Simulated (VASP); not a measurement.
# Cu (Fm-3m) in VASP: single point with LDA

Aim: the single point of Cu with LDA.

All numbers are computed with VASP 6.6.1; they aren't measurements. Logs are shortened: lines on timing, memory, paths and dates and some standing lists are left out, and cuts for length are marked.

## (1) The cell of the first run

It takes space group Fm-3m (No. 225, cubic). The conventional cell has a = 3.519 Å, b = 3.519 Å, c = 3.519 Å, α = 90.00°, β = 90.00°, γ = 90.00°. Cu (site symmetry m-3m) has 12 Cu at 2.49 Å within 3.3 Å.

## (2) Single point, LDA

File INCAR:

```
SYSTEM = Cu
PREC     = Accurate       ! precision mode
ENCUT    = 600            ! plane-wave cutoff, eV
EDIFF    = 1E-6           ! SCF threshold, eV
ISMEAR   = -1             ! smearing method
SIGMA    = 0.15           ! smearing width, eV
LREAL    = .FALSE.        ! projectors in reciprocal space
LASPH    = .TRUE.         ! aspherical terms in the spheres
NELM     = 120            ! most SCF steps
ALGO     = Normal         ! electronic algorithm
ISIF     = 2              ! what is computed and relaxed
LWAVE    = .FALSE.        ! write WAVECAR
LCHARG   = .FALSE.        ! write CHGCAR
GGA      = CA             ! functional
NBANDS   = 12             ! bands
GGA_COMPAT= .FALSE.
```

File KPOINTS:

```
regular mesh
0
G
  20 20 20
  0 0 0
```

File POSCAR:

```
Cu
1.0
    0.0000000000      1.7594049037      1.7594049037
    1.7594049037      0.0000000000      1.7594049037
    1.7594049037      1.7594049037      0.0000000000
Cu
1
Direct
    0.0000000000      0.0000000000      0.0000000000
```

Potentials or basis: VASP PAW LDA potentials, release 64 (Cu).

On the command line:

```
> cat potpaw_LDA.64/Cu/POTCAR > POTCAR
> mpirun -np 1 vasp_std > vasp.out
```

OUTCAR:

```text
SYSTEM = Cu
   PREC = Accurate
   ENCUT = 600
   EDIFF = 1E-6
   ISMEAR = -1
   LREAL = .FALSE.
   LASPH = .TRUE.
   NELM = 120
   ISIF = 2
   GGA = CA

 ion  position               nearest neighbor table
   1  0.000  0.000  0.000-

  LATTYP: Found a face centered cubic cell.
 ALAT       =     3.5188098074

  Lattice vectors:

 A1 = (   0.0000000000,   1.7594049037,   1.7594049037)
 A2 = (   1.7594049037,   0.0000000000,   1.7594049037)
 A3 = (   1.7594049037,   1.7594049037,   0.0000000000)

Analysis of symmetry for initial positions (statically):
=====================================================================
 Subroutine PRICEL returns:
 Original cell was already a primitive cell.

 Routine SETGRP: Setting up the symmetry group for a
 face centered cubic supercell.

 Subroutine GETGRP returns: Found 48 space group operations
 (whereof 48 operations were pure point group operations)
 out of a pool of 48 trial point group operations.

The static configuration has the point symmetry O_h .

Analysis of symmetry for dynamics (positions and initial velocities):
=====================================================================
 Subroutine PRICEL returns:
 Original cell was already a primitive cell.

 Routine SETGRP: Setting up the symmetry group for a
 face centered cubic supercell.

 Subroutine GETGRP returns: Found 48 space group operations
 (whereof 48 operations were pure point group operations)
 out of a pool of 48 trial point group operations.

The dynamic configuration has the point symmetry O_h .

 Subroutine INISYM returns: Found 48 space group operations
 (whereof 48 operations are pure point group operations),
 and found     1 'primitive' translations

----------------------------------------------------------------------------------------

                                     Primitive cell

  volume of cell :      10.8925

  direct lattice vectors                    reciprocal lattice vectors
     0.000000000  1.759404904  1.759404904    -0.284186999  0.284186999  0.284186999
     1.759404904  0.000000000  1.759404904     0.284186999 -0.284186999  0.284186999
     1.759404904  1.759404904  0.000000000     0.284186999  0.284186999 -0.284186999

  length of vectors
     2.488174277  2.488174277  2.488174277     0.492226322  0.492226322  0.492226322

  position of ions in fractional coordinates (direct lattice)
     0.000000000  0.000000000  0.000000000

  ion indices of the primitive-cell ions
   primitive index   ion index
                 1           1

----------------------------------------------------------------------------------------

 KPOINTS: regular mesh

Automatic generation of k-mesh.
 Grid dimensions read from file:
 generate k-points for:   20   20   20

 Generating k-lattice:

  Cartesian coordinates                     Fractional coordinates (reciprocal lattice)
    -0.014209350  0.014209350  0.014209350     0.050000000  0.000000000  0.000000000
     0.014209350 -0.014209350  0.014209350     0.000000000  0.050000000  0.000000000
     0.014209350  0.014209350 -0.014209350     0.000000000  0.000000000  0.050000000

  Length of vectors
     0.024611316  0.024611316  0.024611316

  Shift w.r.t. Gamma in fractional coordinates (k-lattice)
     0.000000000  0.000000000  0.000000000

 Subroutine IBZKPT returns following result:
 ===========================================

 Found    256 irreducible k-points:

 Following reciprocal coordinates:
            Coordinates               Weight
  0.000000  0.000000  0.000000      1.000000
  0.050000  0.000000  0.000000      8.000000
  0.100000  0.000000  0.000000      8.000000
  0.150000  0.000000  0.000000      8.000000
  0.200000  0.000000  0.000000      8.000000
  0.250000  0.000000  0.000000      8.000000
[... 16 lines left out ...]
 -0.400000  0.050000  0.000000     24.000000
 -0.350000  0.050000  0.000000     24.000000
 [... further k-points ...]
   k-points           NKPTS =    256   k-points in BZ     NKDIM =    256   number of bands    NBANDS=     12
   number of dos      NEDOS =    301   number of ions     NIONS =      1
   total plane-waves  NPLWV =   8000
   dimension x,y,z NGX =    20 NGY =   20 NGZ =   20
   dimension x,y,z NGXF=    40 NGYF=   40 NGZF=   40
   ions per type =               1
   NGX,Y,Z   is equivalent  to a cutoff of  13.36, 13.36, 13.36 a.u.
   NGXF,Y,Z  is equivalent  to a cutoff of  26.73, 26.73, 26.73 a.u.
 SYSTEM =  Cu
   PREC   = accura    normal or accurate (medium, high low for compatibility)
   ISTART =      0    job   : 0-new  1-cont  2-samecut
   ICHARG =      2    charge: 1-file 2-atom 10-const
   ISPIN  =      1    spin polarized calculation?
   LNONCOLLINEAR =      F non collinear calculations
   LSORBIT =      F    spin-orbit coupling
   LASPH  =      T    aspherical Exc in radial PAW
   ENCUT  =  600.0 eV  44.10 Ry    6.64 a.u.   4.97  4.97  4.97*2*pi/ulx,y,z
   NELM   =    120;   NELMIN=  2; NELMDL= -5     # of ELM steps
   EDIFF  = 0.1E-05   stopping-criterion for ELM
   LREAL  =      F    real-space projection
   EDIFFG = 0.1E-04   stopping-criterion for IOM
   NSW    =      0    number of steps for IOM
   IBRION =     -1    ionic relax: 0-MD 1-quasi-New 2-CG
   NFREE  =      0    steps in history (QN), initial steepest desc. (CG)
   ISIF   =      2    stress and relaxation
   ISYM   =      2    0-nonsym 1-usesym 2-fastsym
   POTIM  = 0.5000    time-step for ionic-motion
   TEBEG  =    0.0;   TEEND  =   0.0 temperature during run
   PSTRESS=    0.0 pullay stress
   NELECT =      11.0000    total number of electrons
   NUPDOWN=      -1.0000    fix difference up-down
   EMIN   =  10.00;   EMAX   =-10.00  energy-range for DOS
   EFERMI =   0.00;   METHOD = LEGACY
   ISMEAR =    -1;   SIGMA  =   0.15  broadening in eV -4-tet -1-fermi 0-gaus
   EFERMI_NEDOS =   21; number of points for ismear=-14 and -15
   IALGO  =     38    algorithm
   IMIX   =      4    mixing-type and parameters
     AMIX     =   0.40;   BMIX     =  1.00
     AMIX_MAG =   1.60;   BMIX_MAG =  1.00
  volume/ion in A,a.u.               =      10.89        73.51
  Fermi-wavevector in a.u.,A,eV,Ry     =   1.642467  3.103812 36.704398  2.697697
  Thomas-Fermi vector in A             =   2.732764
   LORBIT       =      0    0 simple, 1 ext, 2 COOP (PROOUT), +10 PAW based schemes
   GGA     = CA    functional components
   LHFCALC =     F    Hartree Fock is set to
   AEXX    =    0.0000 exact exchange contribution
   IVDW    =     0    specifies the selected vdW correction
   LEPSILON=     F    determine dielectric tensor
   LRPA    =     F    only Hartree local field effects (RPA)
 non-spin polarized calculation
  energy-cutoff  :      600.00
  volume of cell :       10.89
 maximum number of plane-waves:       380
   NGX =  9   NGY =  9   NGZ =  9

 number of electron      10.9999998 magnetization

 Free energy of the ion-electron system (eV)
  ---------------------------------------------------
  ext. energy  EPLUGINS =         0.00000000
  ---------------------------------------------------
  free energy    TOTEN  =        -4.71853490 eV

  energy without entropy =       -4.69793200  energy(sigma->0) =       -4.70823345

 E-fermi :   8.4136     XC(G=0): -13.5826

 val. band max:        8.3900860860   @ k =  -0.4500   0.1000   0.0000
 cond. band min:       8.4187408234   @ k =   0.4500   0.3500   0.0000
 fundamental gap:      0.0286547374
 Fermi energy:         8.4135553069

 k-point     1 :       0.0000    0.0000    0.0000
  band No.  band energies     occupation
      1      -1.5841      2.00000
      2       5.0597      2.00000
      3       5.0597      2.00000
      4       5.0597      2.00000
      5       6.0088      2.00000
      6       6.0088      2.00000
      7      31.7155      0.00000
      8      34.8325      0.00000
      9      34.8325      0.00000
     10      34.8325      0.00000
     11      37.4494      0.00000
     12      37.4494      0.00000

 k-point     2 :       0.0500    0.0000    0.0000
  band No.  band energies     occupation
      1      -1.4875      2.00000
      2       5.0373      2.00000
      3       5.0795      2.00000
      4       5.0795      2.00000
      5       6.0007      2.00000
      6       6.0007      2.00000
      7      31.2829      0.00000
      8      33.5083      0.00000
      9      34.5280      0.00000
     10      34.5280      0.00000
     11      37.8829      0.00000
     12      37.8829      0.00000

 k-point     3 :       0.1000    0.0000    0.0000
  band No.  band energies     occupation
      1      -1.2003      2.00000
      2       4.9754      2.00000
      3       5.1327      2.00000
      4       5.1327      2.00000
      5       5.9823      2.00000
      6       5.9823      2.00000
      7      29.3762      0.00000
      8      32.6625      0.00000
      9      33.9319      0.00000
     10      33.9319      0.00000
     11      38.8244      0.00000
     12      38.8244      0.00000
[... 286 lines left out ...]
 k-point    23 :      -0.4000    0.0500    0.0000
  band No.  band energies     occupation
      1       2.6989      2.00000
      2       5.0361      2.00000
      3       5.0891      2.00000
      4       5.8557      2.00000
      5       6.5099      1.99999
      6       7.0020      1.99984
      7      14.2444      0.00000
      8      29.1385      0.00000
      9      31.1035      0.00000
     10      31.9984      0.00000
     11      34.9783      0.00000
     12      36.4190      0.00000

 k-point    24 :      -0.3500    0.0500    0.0000
  band No.  band energies     occupation
      1       2.3629      2.00000
      2       5.0933      2.00000
      3       5.1390      2.00000
      4       5.2811      2.00000
      5       6.3622      2.00000
      6       6.6788      1.99998
      7      16.1570      0.00000
      8      29.1057      0.00000
      9      31.4955      0.00000
     10      32.7738      0.00000
     11      35.0481      0.00000
     12      36.8951      0.00000

 [... further k-points ...]

------------------------ aborting loop because EDIFF is reached ----------------------------------------

  FORCE on cell =-STRESS in cart. coord.  units (eV):
  Direction    XX          YY          ZZ          XY          YZ          ZX
  --------------------------------------------------------------------------------------
  -------------------------------------------------------------------------------------
  Total        0.0620065      0.0620065      0.0620065     -0.0000000     -0.0000000      0.0000000
  in kB        9.1205313      9.1205313      9.1205313     -0.0000000     -0.0000000      0.0000000
  external PRESSURE =       9.1205313 kB  Pullay stress =       0.0000000 kB

 VOLUME and BASIS-vectors are now :
 -----------------------------------------------------------------------------
  energy-cutoff  :      600.00
  volume of cell :       10.89
      direct lattice vectors                 reciprocal lattice vectors
     0.000000000  1.759404904  1.759404904    -0.284186999  0.284186999  0.284186999
     1.759404904  0.000000000  1.759404904     0.284186999 -0.284186999  0.284186999
     1.759404904  1.759404904  0.000000000     0.284186999  0.284186999 -0.284186999

 POSITION                                       TOTAL-FORCE (eV/Angst)
 -----------------------------------------------------------------------------------
      0.00000      0.00000      0.00000         0.000000      0.000000      0.000000
 -----------------------------------------------------------------------------------
    total drift:                                0.000000      0.000000      0.000000

  FREE ENERGIE OF THE ION-ELECTRON SYSTEM (eV)
  ---------------------------------------------------
  free  energy   TOTEN  =        -4.7185349030 eV

  energy  without entropy=       -4.6979319963  energy(sigma->0) =       -4.70823345
```

Run time: 61 s. Hardware: 1 thread of Intel Xeon (Emerald Rapids), shared host; peak memory 0.15 GiB.

Results:

```yaml
Free_energy: -4.7185 eV
Pressure: 0.9 GPa
Band_gap_on_the_k_mesh: zero (an odd number of electrons rules out a gap without spin polarisation)
```

Levels at points of the mesh, in eV from the Fermi level:
| k point | band 2 | band 3 | band 4 | band 5 | band 6 | band 7 | band 8 | band 9 | band 10 | band 11 |
| --- | --- | --- | --- | --- | --- | --- | --- | --- | --- | --- |
| (0.00, 0.00, 0.00) | -3.35 | -3.35 | -3.35 | -2.40 | -2.40 | 23.30 | 26.42 | 26.42 | 26.42 | 29.04 |
| (0.50, 0.00, 0.00) | -3.39 | -3.39 | -1.76 | -1.76 | -1.24 | 4.13 | 21.78 | 23.18 | 23.18 | 26.25 |
| (0.50, 0.50, 0.00) | -4.93 | -1.78 | -1.60 | -1.60 | 1.41 | 7.68 | 13.62 | 13.62 | 18.47 | 21.62 |

The gap in the log of VASP goes by the Fermi energy; the results here count the filled bands.